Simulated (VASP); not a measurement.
# W4S in VASP: relaxation of the atoms with PBE

Aim: the relaxation of the atoms of W4S with PBE.

Program: VASP 6.6.1. These are calculated values, not measurements. Logs are shortened: lines on timing, memory, paths and dates and some standing lists are left out, and cuts for length are marked.

### 1 The cell of the first run

The cell holds a slab with vacuum, 5 atoms: a = 3.184 Å, b = 3.184 Å, c = 20.143 Å, α = 90.00°, β = 90.00°, γ = 90.00°.

### 2 Relaxation of the atoms, PBE

Input file INCAR:

```
PREC = Accurate ; ENCUT = 520
EDIFF = 1E-7 ; ISMEAR = 0
SIGMA = 0.1 ; LREAL = F
LASPH = T ; NELM = 100
ALGO = Fast ; ISIF = 2
LWAVE = F ; LCHARG = F
LDIPOL = T ; IDIPOL = 3
DIPOL = 0.5 0.5 0.358 ; GGA = PE
IBRION = 2 ; NSW = 36
EDIFFG = -0.025
```

Input file KPOINTS:

```
regular mesh
0
Gamma
  8 8 1
```

Input file POSCAR:

```
W4S
1.0
    3.1836991688      0.0000000000      0.0000000000
    0.0000000000      3.1836991688      0.0000000000
    0.0000000000      0.0000000000     20.1425775749
W S
4 1
Selective dynamics
Direct
    0.5000000000      0.5000000000      0.1985843165  F F F
    0.0000000000      0.0000000000      0.2776134069  F F F
    0.5000000000      0.5000000000      0.3599451800  F F F
    0.0000000000      0.0000000000      0.4290700901  F F F
    0.2500000000      0.2500000000      0.5253963310  F F T
```

Potentials or basis: VASP PAW PBE potentials, release 64 (W_sv, S).

Command:

```
$ cat potpaw_PBE.64/W_sv/POTCAR potpaw_PBE.64/S/POTCAR > POTCAR
$ mpirun -np 1 vasp_std > vasp.out
```

OUTCAR:

```text
PREC = Accurate
   ENCUT = 520
   EDIFF = 1E-7
   ISMEAR = 0
   LREAL = F
   LASPH = T
   NELM = 100
   ISIF = 2
   GGA = PE
   IBRION = 2
   NSW = 36
   EDIFFG = -0.025

 ion  position               nearest neighbor table
   1  0.500  0.500  0.199-   2 2.76   2 2.76   2 2.76   2 2.76   3 3.25
   2  0.000  0.000  0.278-   1 2.76   1 2.76   1 2.76   1 2.76   3 2.80   3 2.80   3 2.80   3 2.80
                             4 3.05
   3  0.500  0.500  0.360-   4 2.65   4 2.65   4 2.65   4 2.65   2 2.80   2 2.80   2 2.80   2 2.80
                             1 3.25
   4  0.000  0.000  0.429-   5 2.24   3 2.65   3 2.65   3 2.65   3 2.65   2 3.05
   5  0.250  0.250  0.525-   4 2.24

  LATTYP: Found a simple tetragonal cell.
 ALAT       =     3.1836991688
 C/A-ratio  =     6.3267841925

  Lattice vectors:

 A1 = (   3.1836991688,   0.0000000000,   0.0000000000)
 A2 = (   0.0000000000,   3.1836991688,   0.0000000000)
 A3 = (   0.0000000000,   0.0000000000,  20.1425775749)

Analysis of symmetry for initial positions (statically):
=====================================================================
 Subroutine PRICEL returns:
 Original cell was already a primitive cell.

 Routine SETGRP: Setting up the symmetry group for a
 simple tetragonal supercell.

 Subroutine GETGRP returns: Found  2 space group operations
 (whereof  2 operations were pure point group operations)
 out of a pool of 16 trial point group operations.

The static configuration has the point symmetry C_1h.

Analysis of symmetry for dynamics (positions and initial velocities):
=====================================================================
 Subroutine PRICEL returns:
 Original cell was already a primitive cell.

 Routine SETGRP: Setting up the symmetry group for a
 simple tetragonal supercell.

 Subroutine GETGRP returns: Found  2 space group operations
 (whereof  2 operations were pure point group operations)
 out of a pool of 16 trial point group operations.

The dynamic configuration has the point symmetry C_1h.

Analysis of constrained symmetry for selective dynamics:
=====================================================================
 Subroutine PRICEL returns:
 Original cell was already a primitive cell.

 Routine SETGRP: Setting up the symmetry group for a
 simple tetragonal supercell.

 Subroutine GETGRP returns: Found  2 space group operations
 (whereof  2 operations were pure point group operations)
 out of a pool of 16 trial point group operations.

The constrained configuration has the point symmetry C_1h.

 Subroutine INISYM returns: Found  2 space group operations
 (whereof  2 operations are pure point group operations),
 and found     1 'primitive' translations

----------------------------------------------------------------------------------------

                                     Primitive cell

  volume of cell :     204.1640

  direct lattice vectors                    reciprocal lattice vectors
     3.183699169  0.000000000  0.000000000     0.314100029  0.000000000  0.000000000
     0.000000000  3.183699169  0.000000000     0.000000000  0.314100029  0.000000000
     0.000000000  0.000000000 20.142577575     0.000000000  0.000000000  0.049646079

  length of vectors
     3.183699169  3.183699169 20.142577575     0.314100029  0.314100029  0.049646079

  position of ions in fractional coordinates (direct lattice)
     0.500000000  0.500000000  0.198584317
     0.000000000  0.000000000  0.277613407
     0.500000000  0.500000000  0.359945180
     0.000000000  0.000000000  0.429070090
     0.250000000  0.250000000  0.525396331

  ion indices of the primitive-cell ions
   primitive index   ion index
                 1           1
                 2           2
                 3           3
                 4           4
                 5           5

----------------------------------------------------------------------------------------

 KPOINTS: regular mesh

Automatic generation of k-mesh.
 Grid dimensions read from file:
 generate k-points for:    8    8    1

 Generating k-lattice:

  Cartesian coordinates                     Fractional coordinates (reciprocal lattice)
     0.039262504  0.000000000  0.000000000     0.125000000  0.000000000  0.000000000
     0.000000000  0.039262504  0.000000000     0.000000000  0.125000000  0.000000000
     0.000000000  0.000000000  0.049646079     0.000000000  0.000000000  1.000000000

  Length of vectors
     0.039262504  0.039262504  0.049646079

  Shift w.r.t. Gamma in fractional coordinates (k-lattice)
     0.000000000  0.000000000  0.000000000

 Subroutine IBZKPT returns following result:
 ===========================================

 Found     21 irreducible k-points:

 Following reciprocal coordinates:
            Coordinates               Weight
  0.000000  0.000000  0.000000      1.000000
  0.125000  0.000000  0.000000      4.000000
  0.250000  0.000000  0.000000      4.000000
  0.375000  0.000000  0.000000      4.000000
  0.500000  0.000000  0.000000      2.000000
  0.125000  0.125000  0.000000      2.000000
[... 13 lines left out ...]
  0.500000  0.375000  0.000000      4.000000
  0.500000  0.500000  0.000000      1.000000
   k-points           NKPTS =     21   k-points in BZ     NKDIM =     21   number of bands    NBANDS=     37
   number of dos      NEDOS =    301   number of ions     NIONS =      5
   total plane-waves  NPLWV =  86400
   dimension x,y,z NGX =    24 NGY =   24 NGZ =  150
   dimension x,y,z NGXF=    48 NGYF=   48 NGZF=  300
   ions per type =               4   1
   NGX,Y,Z   is equivalent  to a cutoff of  12.53, 12.53, 12.38 a.u.
   NGXF,Y,Z  is equivalent  to a cutoff of  25.06, 25.06, 24.76 a.u.
 SYSTEM =  unknown system
   PREC   = accura    normal or accurate (medium, high low for compatibility)
   ISTART =      0    job   : 0-new  1-cont  2-samecut
   ICHARG =      2    charge: 1-file 2-atom 10-const
   ISPIN  =      1    spin polarized calculation?
   LNONCOLLINEAR =      F non collinear calculations
   LSORBIT =      F    spin-orbit coupling
   LASPH  =      T    aspherical Exc in radial PAW
   ENCUT  =  520.0 eV  38.22 Ry    6.18 a.u.   5.92  5.92 37.45*2*pi/ulx,y,z
   NELM   =    100;   NELMIN=  2; NELMDL= -5     # of ELM steps
   EDIFF  = 0.1E-06   stopping-criterion for ELM
   LREAL  =      F    real-space projection
   EDIFFG = -.3E-01   stopping-criterion for IOM
   NSW    =     36    number of steps for IOM
   IBRION =      2    ionic relax: 0-MD 1-quasi-New 2-CG
   NFREE  =      1    steps in history (QN), initial steepest desc. (CG)
   ISIF   =      2    stress and relaxation
   ISYM   =      2    0-nonsym 1-usesym 2-fastsym
   POTIM  = 0.5000    time-step for ionic-motion
   TEBEG  =    0.0;   TEEND  =   0.0 temperature during run
   PSTRESS=    0.0 pullay stress
   NELECT =      62.0000    total number of electrons
   NUPDOWN=      -1.0000    fix difference up-down
   EMIN   =  10.00;   EMAX   =-10.00  energy-range for DOS
   EFERMI =   0.00;   METHOD = LEGACY
   ISMEAR =     0;   SIGMA  =   0.10  broadening in eV -4-tet -1-fermi 0-gaus
   EFERMI_NEDOS =   21; number of points for ismear=-14 and -15
   IALGO  =     68    algorithm
   IMIX   =      4    mixing-type and parameters
     AMIX     =   0.40;   BMIX     =  1.00
     AMIX_MAG =   1.60;   BMIX_MAG =  1.00
  volume/ion in A,a.u.               =      40.83       275.55
  Fermi-wavevector in a.u.,A,eV,Ry     =   1.100388  2.079431 16.474654  1.210853
  Thomas-Fermi vector in A             =   2.236798
   LORBIT       =      0    0 simple, 1 ext, 2 COOP (PROOUT), +10 PAW based schemes
   GGA     = PE    functional components
   LHFCALC =     F    Hartree Fock is set to
   AEXX    =    0.0000 exact exchange contribution
   IVDW    =     0    specifies the selected vdW correction
   LEPSILON=     F    determine dielectric tensor
   LRPA    =     F    only Hartree local field effects (RPA)
 conjugate gradient relaxation of ions
 non-spin polarized calculation
 RMM-DIIS sequential band-by-band and
 Gauss-broadening in eV      SIGMA  =   0.10
  energy-cutoff  :      520.00
  volume of cell :      204.16
 maximum number of plane-waves:      5576
   NGX = 11   NGY = 11   NGZ = 75

 dipolmoment           0.000000      0.000000     -0.015141 electrons x Angstroem

--------------------------------------- Ionic step        1  -------------------------------------------

 number of electron      61.9999993 magnetization

 Free energy of the ion-electron system (eV)
  ---------------------------------------------------
  ext. energy  EPLUGINS =         0.00000000
  ---------------------------------------------------
  free energy    TOTEN  =       -52.14245315 eV

  energy without entropy =      -52.11356662  energy(sigma->0) =      -52.12800988

------------------------ aborting loop because EDIFF is reached ----------------------------------------

  FORCE on cell =-STRESS in cart. coord.  units (eV):
  Direction    XX          YY          ZZ          XY          YZ          ZX
  --------------------------------------------------------------------------------------
  -------------------------------------------------------------------------------------
  Total       -3.7083805     -3.7083805     -0.4981088      1.3050624      0.7334752      0.7334740
  in kB      -29.1015268    -29.1015268     -3.9089105     10.2414812      5.7559488      5.7559397
  external PRESSURE =     -20.7039880 kB  Pullay stress =       0.0000000 kB
[... 63 lines left out ...]
  energy  without entropy=      -52.1155140249  energy(sigma->0) =      -52.13006237

--------------------------------------- Ionic step        3  -------------------------------------------

 number of electron      61.9999993 magnetization

 dipolmoment           0.000000      0.000000      0.067478 electrons x Angstroem

 Free energy of the ion-electron system (eV)
  ---------------------------------------------------
  ext. energy  EPLUGINS =         0.00000000
  ---------------------------------------------------
  free energy    TOTEN  =       -52.14498098 eV

  energy without entropy =      -52.11576490  energy(sigma->0) =      -52.13037294

 E-fermi :   1.1743     XC(G=0):  -6.1958

 val. band max:        1.1669917341   @ k =   0.1250   0.1250   0.0000
 cond. band min:       1.1820171623   @ k =   0.5000   0.1250   0.0000
 fundamental gap:      0.0150254282
 Fermi energy:         1.1742876382

 k-point     1 :       0.0000    0.0000    0.0000
  band No.  band energies     occupation
      1     -72.7637      2.00000
      2     -72.7211      2.00000
      3     -72.6106      2.00000
      4     -72.4420      2.00000
      5     -37.2205      2.00000
      6     -37.1647      2.00000
[... 829 lines left out ...]
     36       4.0820      0.00000
     37       4.4040      0.00000

------------------------ aborting loop because EDIFF is reached ----------------------------------------

 vacuum level on the upper side and lower side of the slab       (xc-potential included)         0.577        -0.701

  FORCE on cell =-STRESS in cart. coord.  units (eV):
  Direction    XX          YY          ZZ          XY          YZ          ZX
  --------------------------------------------------------------------------------------
  -------------------------------------------------------------------------------------
  Total       -3.5350309     -3.5350309      0.0339426      1.3787982      0.9107818      0.9107808
  in kB      -27.7411658    -27.7411658      0.2663643     10.8201233      7.1473630      7.1473552
  external PRESSURE =     -18.4053224 kB  Pullay stress =       0.0000000 kB

 VOLUME and BASIS-vectors are now :
 -----------------------------------------------------------------------------
  energy-cutoff  :      520.00
  volume of cell :      204.16
      direct lattice vectors                 reciprocal lattice vectors
     3.183699169  0.000000000  0.000000000     0.314100029  0.000000000  0.000000000
     0.000000000  3.183699169  0.000000000     0.000000000  0.314100029  0.000000000
     0.000000000  0.000000000 20.142577575     0.000000000  0.000000000  0.049646079
[... 11 lines left out ...]
  FREE ENERGIE OF THE ION-ELECTRON SYSTEM (eV)
  ---------------------------------------------------
  free  energy   TOTEN  =       -52.1449809787 eV

  energy  without entropy=      -52.1157649008  energy(sigma->0) =      -52.13037294

 reached required accuracy - stopping structural energy minimisation

 vacuum level on the upper side and lower side of the slab         6.494         5.229
```

It took 14 min on 1 thread of Oxide Virtual Turin-like, shared host; peak memory 0.33 GiB.

What came out:

- Free energy: -52.1450 eV
- Energy gained by relaxing: 0.5 meV/atom
- Ionic steps: 3
- Band gap on the k mesh: zero (bands 31 and 32 overlap by 1.86 eV)

Step by step:
| step | energy change (eV) | largest force on free atoms (eV/Å) | pressure (GPa) |
| --- | --- | --- | --- |
| 1 | 0.0000 | 0.2530 | -2.07 |
| 2 | -0.0022 | 0.0979 | -1.93 |
| 3 | -0.0025 | 0.0044 | -1.84 |

Final structure:
```
W S
1.0
     3.18370    0.00000    0.00000
     0.00000    3.18370    0.00000
     0.00000    0.00000   20.14258
W S
4 1
Direct
  0.50000 0.50000 0.19858
  0.00000 0.00000 0.27761
  0.50000 0.50000 0.35995
  0.00000 0.00000 0.42907
  0.25000 0.25000 0.52444
```

Caveat: spin-orbit coupling is left out, which moves the levels of the heavy elements.
